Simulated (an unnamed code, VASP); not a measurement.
# Two plane-wave programs on Sc2TaO2

```
Sc Ta O
1.0
     4.74345    0.00000    0.00000
    -2.37173    4.10795    0.00000
     0.00000    0.00000    4.47551
Sc Ta O
2 1 2
Direct
  0.33333 0.66667 0.28208
  0.66667 0.33333 0.28208
  0.00000 0.00000 0.81212
  0.33333 0.66667 0.73579
  0.66667 0.33333 0.73579
```

Alike in both runs: task relaxation of cell and atoms; functional PBE; k mesh 6 × 6 × 4; occupations gaussian, width 0.1 eV; no spin polarisation.

```csv
,VASP,unnamed code
version,VASP 6.6.1,unnamed code
potentials or method,"VASP PAW PBE potentials, release 64 (Sc_sv, Ta_pv, O), cutoff 600 eV","scalar-relativistic, plane waves, PAW"
valence electrons in the cell,45,47
```

```csv
,VASP,unnamed code,unnamed code less VASP
"gap on the k mesh at the Fermi level, each at its own relaxed structure (eV)",none,none,-
relaxed volume (Å³/atom),14.25,14.33,+0.084
relaxed length of the cell vector where the two differ most in proportion (Å),4.547,4.566,+0.0194
```

A gap of «none» marks a metal or a gap that the smearing closes. VASP's potentials hold 45 valence electrons a cell and the unnamed code's 47, so a difference there can come from the potentials and not from the codes.

Neither program's run includes spin-orbit coupling. Noted on VASP's run: the volume moved by over 15 %.

How long it took:

- unnamed code: 75 s of wall time on 1 thread of an Intel Xeon at 2.5 GHz (Skylake/Cascade Lake), started by `dft run input.yaml --threads 1 --pin off --max-ram 2560MiB --backend cpu --events-out ev --progress --plain --runs-dir out`.

Each time is that of a single run on a host shared with other jobs, which can slow it. The unnamed code's time covers its whole relaxation, of 7 steps. The unnamed code was a development build.
